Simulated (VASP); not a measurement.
YZn:

```
CELL_PARAMETERS angstrom
3.56000 0.00000 0.00000
0.00000 3.56000 0.00000
0.00000 0.00000 3.56000
ATOMIC_POSITIONS crystal
Y 0.00000 0.00000 0.00000
Zn 0.50000 0.50000 0.50000
```

- Program: VASP 6.6.1
- Task: relaxation of cell and atoms
- Functional: LDA
- Potentials or basis: VASP PAW LDA potentials, release 64 (Y_sv, Zn)
- Cutoff: 500 eV
- k mesh: 6 × 6 × 6
- Occupations: fermi-dirac, width 0.05 eV
- Spin: no spin polarisation

At the start: pressure -4.4 GPa; volume 22.56 Å³/atom.

**Question.** Where does the relaxation end?

**Answer.** Over 3 steps the energy falls by 22.3 meV/atom and the volume is 21.03 Å³/atom (-6.8 %); space group Pm-3m (No. 221, to 0.1 Å) before and after.

The path:
```
step  energy change (eV)  largest force (eV/Å)  pressure (GPa)  volume (Å³)
   1              0.0000                0.0000           -4.44        45.12
   2             -0.0401                0.0000            1.62        41.16
   3             -0.0446                0.0000            0.03        42.06
```

Final structure:
```cif
data_structure
_symmetry_space_group_name_H-M 'P 1'
_symmetry_Int_Tables_number 1
_cell_length_a 3.4776
_cell_length_b 3.4776
_cell_length_c 3.4776
_cell_angle_alpha 90.000
_cell_angle_beta 90.000
_cell_angle_gamma 90.000
_cell_volume 42.06
loop_
_atom_site_label
_atom_site_type_symbol
_atom_site_fract_x
_atom_site_fract_y
_atom_site_fract_z
_atom_site_occupancy
Y1 Y 0.00000 0.00000 0.00000 1
Zn1 Zn 0.50000 0.50000 0.50000 1
```

Time and hardware: the LDA cell relaxation behind this (2 atoms in its input) took 47 s on one MPI rank of Intel Xeon 8481C. Launch command: `mpirun -np 1 vasp_std > vasp.out`. The host was shared with other jobs.
